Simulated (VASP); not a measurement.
Al3GaN4, 8 atoms in the cell. Symmetry: P-43m, No. 215, cubic system. Conventional cell: a = 4.401 Å, b = 4.401 Å, c = 4.401 Å, α = 90.00°, β = 90.00°, γ = 90.00°. Al (site symmetry -42m) has 4 N at 1.89 Å within 2.5 Å. Ga (site symmetry -43m) has 4 N at 1.95 Å within 2.6 Å. N (site symmetry 3m) has 3 Al at 1.89 Å and 1 Ga at 1.95 Å within 2.5 Å. 

| Item | Value |
| --- | --- |
| Program | VASP 6.6.1 |
| Task | single point |
| Functional | r2SCAN |
| Potentials or basis | VASP PAW PBE potentials, release 64 (Al, Ga_d, N_h) |
| Cutoff | 1460 eV |
| k mesh | 6 × 6 × 6 |
| Occupations | gaussian, width 0.01 eV |
| Spin | no spin polarisation |
| Dipole correction | no |
| Further INCAR settings | ALGO = Normal; EDIFF = 1e-06; NBANDS = 31 |

Potentials or basis: VASP PAW PBE potentials, release 64 (Al, Ga_d, N_h).

Command:

```sh
$ cat potpaw_PBE.64/Al/POTCAR potpaw_PBE.64/Ga_d/POTCAR potpaw_PBE.64/N_h/POTCAR > POTCAR
$ cp INCAR.step1 INCAR
$ mpirun -np 1 vasp_std > vasp.out
$ cp INCAR.step2 INCAR
$ mpirun -np 1 vasp_std > vasp.out
```

Hardware: 1 thread of Intel(R) Xeon(R) Platinum 8559C (Emerald Rapids) (shared host).

Q: Estimate the wall time of this run.

A: It took 9.1 min on 1 thread of Intel(R) Xeon(R) Platinum 8559C (Emerald Rapids), on a shared host, peak memory 0.61 GiB. Counts: k points 20.
